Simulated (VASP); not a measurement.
A run of VASP 6.6.1 is set up as follows.

INCAR

```
SYSTEM = Mg2ZnTe3
PREC = Accurate
ENCUT = 520
EDIFF = 1E-7
ISMEAR = -1
SIGMA = 0.02
LREAL = .FALSE.
LASPH = .TRUE.
NELM = 150
ALGO = Normal
ISIF = 2
LWAVE = .FALSE.
LCHARG = .FALSE.
MAGMOM = 0 0 0 0 0 0 0 0 0 0 0 0 0 0 0 0 0 0
LORBIT = 11
LSORBIT = .TRUE.
GGA_COMPAT = .FALSE.
LORBMOM = .TRUE.
GGA = PE
NBANDS = 50
KPAR = 4
```

File KPOINTS:

```
regular mesh
0
G
  8 8 8
  0 0 0
```

The input POSCAR:

```
Mg2ZnTe3
1.0
   -2.0781486586      2.0781486586      8.8435332208
    2.0781486586     -2.0781486586      8.8435332208
    2.0781486586      2.0781486586     -8.8435332208
Mg Te Zn
2 3 1
Direct
    0.8338929369      0.8338929369      0.0000000000
    0.1661070631      0.1661070631      0.0000000000
    0.6637362812      0.6637362812      0.0000000000
    0.0000000000      0.0000000000      0.0000000000
    0.3362637188      0.3362637188      0.0000000000
    0.5000000000      0.5000000000      0.0000000000
```

Potentials or basis: VASP PAW PBE potentials, release 64 (Mg, Te, Zn).

Launch:

```sh
$ cat potpaw_PBE.64/Mg/POTCAR potpaw_PBE.64/Te/POTCAR potpaw_PBE.64/Zn/POTCAR > POTCAR
$ mpirun -np 4 vasp_ncl > vasp.out
```

(1) Estimate the pressure.

(2) Predict the largest force.

Results:

(1) 0.9 GPa.

(2) 0.086 eV/Å.

Timing: the PBE single point with spin-orbit coupling behind this (6 atoms in its input) took 29 min of wall time on 4 MPI ranks of Intel Xeon Platinum 8259CL (Skylake/Cascade Lake). The host was shared with other jobs.
